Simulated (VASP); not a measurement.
# Pb (Fm-3m) in VASP: a series of runs

The runs below take Pb through single point, relaxation of cell and atoms, with PBEsol.

All numbers are computed with VASP 6.6.1; they aren't measurements. Logs are shortened: lines on timing, memory, paths and dates and some standing lists are left out, and cuts for length are marked.

**1. The cell of the first run**

Symmetry: Fm-3m, No. 225, cubic system. Conventional cell: a = 4.934 Å, b = 4.934 Å, c = 4.934 Å, α = 90.00°, β = 90.00°, γ = 90.00°. Pb (site symmetry m-3m) has 12 Pb at 3.49 Å within 4.6 Å.

**2. Single point, PBEsol**

Contents of INCAR:

```
PREC = Accurate ; ENCUT = 520
EDIFF = 1E-6 ; ISMEAR = 0
SIGMA = 0.1 ; LREAL = False
LASPH = True ; NELM = 80
ALGO = Normal ; ISIF = 2
LWAVE = False ; LCHARG = False
GGA = PS ; NBANDS = 13
```

Contents of KPOINTS:

```
regular mesh
0
Gamma
  14 14 14
```

Contents of POSCAR:

```
Pb
1.0
    0.0000000000      2.4672183650      2.4672183650
    2.4672183650      0.0000000000      2.4672183650
    2.4672183650      2.4672183650      0.0000000000
Pb
1
Direct
    0.0000000000      0.0000000000      0.0000000000
```

Potentials or basis: VASP PAW PBE potentials, release 64 (Pb_d).

The run is started by

```
> cat potpaw_PBE.64/Pb_d/POTCAR > POTCAR
> mpirun -np 1 vasp_std > vasp.out
```

OUTCAR:

```text
PREC = Accurate
   ENCUT = 520
   EDIFF = 1E-6
   ISMEAR = 0
   LREAL = False
   LASPH = True
   NELM = 80
   ISIF = 2
   GGA = PS

 ion  position               nearest neighbor table
   1  0.000  0.000  0.000-

  LATTYP: Found a face centered cubic cell.
 ALAT       =     4.9344367300

  Lattice vectors:

 A1 = (   0.0000000000,   2.4672183650,   2.4672183650)
 A2 = (   2.4672183650,   0.0000000000,   2.4672183650)
 A3 = (   2.4672183650,   2.4672183650,   0.0000000000)

Analysis of symmetry for initial positions (statically):
=====================================================================
 Subroutine PRICEL returns:
 Original cell was already a primitive cell.

 Routine SETGRP: Setting up the symmetry group for a
 face centered cubic supercell.

 Subroutine GETGRP returns: Found 48 space group operations
 (whereof 48 operations were pure point group operations)
 out of a pool of 48 trial point group operations.

The static configuration has the point symmetry O_h .

Analysis of symmetry for dynamics (positions and initial velocities):
=====================================================================
 Subroutine PRICEL returns:
 Original cell was already a primitive cell.

 Routine SETGRP: Setting up the symmetry group for a
 face centered cubic supercell.

 Subroutine GETGRP returns: Found 48 space group operations
 (whereof 48 operations were pure point group operations)
 out of a pool of 48 trial point group operations.

The dynamic configuration has the point symmetry O_h .

 Subroutine INISYM returns: Found 48 space group operations
 (whereof 48 operations are pure point group operations),
 and found     1 'primitive' translations

----------------------------------------------------------------------------------------

                                     Primitive cell

  volume of cell :      30.0367

  direct lattice vectors                    reciprocal lattice vectors
     0.000000000  2.467218365  2.467218365    -0.202657376  0.202657376  0.202657376
     2.467218365  0.000000000  2.467218365     0.202657376 -0.202657376  0.202657376
     2.467218365  2.467218365  0.000000000     0.202657376  0.202657376 -0.202657376

  length of vectors
     3.489173673  3.489173673  3.489173673     0.351012872  0.351012872  0.351012872

  position of ions in fractional coordinates (direct lattice)
     0.000000000  0.000000000  0.000000000

  ion indices of the primitive-cell ions
   primitive index   ion index
                 1           1

----------------------------------------------------------------------------------------

 KPOINTS: regular mesh

Automatic generation of k-mesh.
 Grid dimensions read from file:
 generate k-points for:   14   14   14

 Generating k-lattice:

  Cartesian coordinates                     Fractional coordinates (reciprocal lattice)
    -0.014475527  0.014475527  0.014475527     0.071428571  0.000000000  0.000000000
     0.014475527 -0.014475527  0.014475527     0.000000000  0.071428571  0.000000000
     0.014475527  0.014475527 -0.014475527     0.000000000  0.000000000  0.071428571

  Length of vectors
     0.025072348  0.025072348  0.025072348

  Shift w.r.t. Gamma in fractional coordinates (k-lattice)
     0.000000000  0.000000000  0.000000000

 Subroutine IBZKPT returns following result:
 ===========================================

 Found    104 irreducible k-points:

 Following reciprocal coordinates:
            Coordinates               Weight
  0.000000  0.000000  0.000000      1.000000
  0.071429  0.000000  0.000000      8.000000
  0.142857  0.000000  0.000000      8.000000
  0.214286  0.000000  0.000000      8.000000
  0.285714  0.000000  0.000000      8.000000
  0.357143  0.000000  0.000000      8.000000
[... 16 lines left out ...]
  0.214286  0.142857  0.000000     24.000000
  0.285714  0.142857  0.000000     24.000000
 [... further k-points ...]
   k-points           NKPTS =    104   k-points in BZ     NKDIM =    104   number of bands    NBANDS=     13
   number of dos      NEDOS =    301   number of ions     NIONS =      1
   total plane-waves  NPLWV =  21952
   dimension x,y,z NGX =    28 NGY =   28 NGZ =   28
   dimension x,y,z NGXF=    56 NGYF=   56 NGZF=   56
   ions per type =               1
   NGX,Y,Z   is equivalent  to a cutoff of  13.34, 13.34, 13.34 a.u.
   NGXF,Y,Z  is equivalent  to a cutoff of  26.68, 26.68, 26.68 a.u.
 SYSTEM =  unknown system
   PREC   = accura    normal or accurate (medium, high low for compatibility)
   ISTART =      0    job   : 0-new  1-cont  2-samecut
   ICHARG =      2    charge: 1-file 2-atom 10-const
   ISPIN  =      1    spin polarized calculation?
   LNONCOLLINEAR =      F non collinear calculations
   LSORBIT =      F    spin-orbit coupling
   LASPH  =      T    aspherical Exc in radial PAW
   ENCUT  =  520.0 eV  38.22 Ry    6.18 a.u.   6.49  6.49  6.49*2*pi/ulx,y,z
   NELM   =     80;   NELMIN=  2; NELMDL= -5     # of ELM steps
   EDIFF  = 0.1E-05   stopping-criterion for ELM
   LREAL  =      F    real-space projection
   EDIFFG = 0.1E-04   stopping-criterion for IOM
   NSW    =      0    number of steps for IOM
   IBRION =     -1    ionic relax: 0-MD 1-quasi-New 2-CG
   NFREE  =      0    steps in history (QN), initial steepest desc. (CG)
   ISIF   =      2    stress and relaxation
   ISYM   =      2    0-nonsym 1-usesym 2-fastsym
   POTIM  = 0.5000    time-step for ionic-motion
   TEBEG  =    0.0;   TEEND  =   0.0 temperature during run
   PSTRESS=    0.0 pullay stress
   NELECT =      14.0000    total number of electrons
   NUPDOWN=      -1.0000    fix difference up-down
   EMIN   =  10.00;   EMAX   =-10.00  energy-range for DOS
   EFERMI =   0.00;   METHOD = LEGACY
   ISMEAR =     0;   SIGMA  =   0.10  broadening in eV -4-tet -1-fermi 0-gaus
   EFERMI_NEDOS =   21; number of points for ismear=-14 and -15
   IALGO  =     38    algorithm
   IMIX   =      4    mixing-type and parameters
     AMIX     =   0.40;   BMIX     =  1.00
     AMIX_MAG =   1.60;   BMIX_MAG =  1.00
  volume/ion in A,a.u.               =      30.04       202.70
  Fermi-wavevector in a.u.,A,eV,Ry     =   1.269307  2.398642 21.920885  1.611140
  Thomas-Fermi vector in A             =   2.402355
   LORBIT       =      0    0 simple, 1 ext, 2 COOP (PROOUT), +10 PAW based schemes
   GGA     = PS    functional components
   LHFCALC =     F    Hartree Fock is set to
   AEXX    =    0.0000 exact exchange contribution
   IVDW    =     0    specifies the selected vdW correction
   LEPSILON=     F    determine dielectric tensor
   LRPA    =     F    only Hartree local field effects (RPA)
 non-spin polarized calculation
 Gauss-broadening in eV      SIGMA  =   0.10
  energy-cutoff  :      520.00
  volume of cell :       30.04
 maximum number of plane-waves:       869
 NGX is ok and might be reduce to    28
   NGX = 13   NGY = 13   NGZ = 13

 number of electron      13.9999999 magnetization

 Free energy of the ion-electron system (eV)
  ---------------------------------------------------
  ext. energy  EPLUGINS =         0.00000000
  ---------------------------------------------------
  free energy    TOTEN  =        -4.00369333 eV

  energy without entropy =       -4.00161143  energy(sigma->0) =       -4.00265238

 E-fermi :   7.2403     XC(G=0): -10.3867

 val. band max:        7.2376766089   @ k =  -0.2857   0.2857   0.0714
 cond. band min:       7.2553408396   @ k =   0.3571   0.2143   0.0000
 fundamental gap:      0.0176642307
 Fermi energy:         7.2403476605

 k-point     1 :       0.0000    0.0000    0.0000
  band No.  band energies     occupation
      1      -9.7867      2.00000
      2      -9.7867      2.00000
      3      -9.7867      2.00000
      4      -9.6405      2.00000
      5      -9.6405      2.00000
      6      -4.6260      2.00000
      7      14.6935      0.00000
      8      14.6935      0.00000
      9      14.6935      0.00000
     10      16.9763      0.00000
     11      18.6437      0.00000
     12      19.7560      0.00000
     13      19.7560      0.00000

 k-point     2 :       0.0714    0.0000    0.0000
  band No.  band energies     occupation
      1      -9.7868      2.00000
      2      -9.7789      2.00000
      3      -9.7789      2.00000
      4      -9.6410      2.00000
      5      -9.6410      2.00000
      6      -4.5268      2.00000
      7      13.4858      0.00000
      8      14.5682      0.00000
      9      14.5682      0.00000
     10      16.7544      0.00000
     11      19.1667      0.00000
     12      19.9787      0.00000
     13      19.9787      0.00000

 k-point     3 :       0.1429    0.0000    0.0000
  band No.  band energies     occupation
      1      -9.7884      2.00000
      2      -9.7614      2.00000
      3      -9.7614      2.00000
      4      -9.6384      2.00000
      5      -9.6384      2.00000
      6      -4.2285      2.00000
      7      11.2952      0.00000
      8      14.2499      0.00000
      9      14.2499      0.00000
     10      16.4830      0.00000
     11      19.9365      0.00000
     12      20.4159      0.00000
     13      20.4938      0.00000
[... 305 lines left out ...]
 k-point    23 :       0.2143    0.1429    0.0000
  band No.  band energies     occupation
      1      -9.8289      2.00000
      2      -9.7129      2.00000
      3      -9.7054      2.00000
      4      -9.6812      2.00000
      5      -9.6002      2.00000
      6      -3.7328      2.00000
      7      10.5218      0.00000
      8      12.3902      0.00000
      9      12.7159      0.00000
     10      15.8527      0.00000
     11      16.8558      0.00000
     12      21.4819      0.00000
     13      22.3407      0.00000

 k-point    24 :       0.2857    0.1429    0.0000
  band No.  band energies     occupation
      1      -9.8297      2.00000
      2      -9.7265      2.00000
      3      -9.6972      2.00000
      4      -9.6541      2.00000
      5      -9.5687      2.00000
      6      -3.1763      2.00000
      7       8.4645      0.00000
      8      11.9685      0.00000
      9      12.2288      0.00000
     10      15.6560      0.00000
     11      17.2772      0.00000
     12      21.0565      0.00000
     13      21.6617      0.00000

 [... further k-points ...]
[... 5 lines left out ...]
  --------------------------------------------------------------------------------------
  -------------------------------------------------------------------------------------
  Total       -0.0146335     -0.0146335     -0.0146335      0.0000000      0.0000000      0.0000000
  in kB       -0.7805610     -0.7805610     -0.7805610      0.0000000      0.0000000      0.0000000
  external PRESSURE =      -0.7805610 kB  Pullay stress =       0.0000000 kB

 VOLUME and BASIS-vectors are now :
 -----------------------------------------------------------------------------
  energy-cutoff  :      520.00
  volume of cell :       30.04
      direct lattice vectors                 reciprocal lattice vectors
     0.000000000  2.467218365  2.467218365    -0.202657376  0.202657376  0.202657376
     2.467218365  0.000000000  2.467218365     0.202657376 -0.202657376  0.202657376
     2.467218365  2.467218365  0.000000000     0.202657376  0.202657376 -0.202657376

 POSITION                                       TOTAL-FORCE (eV/Angst)
 -----------------------------------------------------------------------------------
      0.00000      0.00000      0.00000         0.000000      0.000000      0.000000
 -----------------------------------------------------------------------------------
    total drift:                               -0.000000     -0.000000      0.000000

  FREE ENERGIE OF THE ION-ELECTRON SYSTEM (eV)
  ---------------------------------------------------
  free  energy   TOTEN  =        -4.0036933279 eV

  energy  without entropy=       -4.0016114267  energy(sigma->0) =       -4.00265238
```

It took 16 s on 1 thread of AMD EPYC 9R45 (Zen 5), shared host; peak memory 0.15 GiB.

What came out:

```yaml
Free_energy: -4.0037 eV
Pressure: -0.1 GPa
Band_gap_on_the_k_mesh: zero (band 7 reaches 14.69 eV, above the bottom of band 8 at 5.62 eV)
```

Caveat: the PAW data sets were made with another functional, which shifts forces and pressure a little; spin-orbit coupling is left out, which moves the levels of the heavy elements.

(Continued in part 2 of 2.)
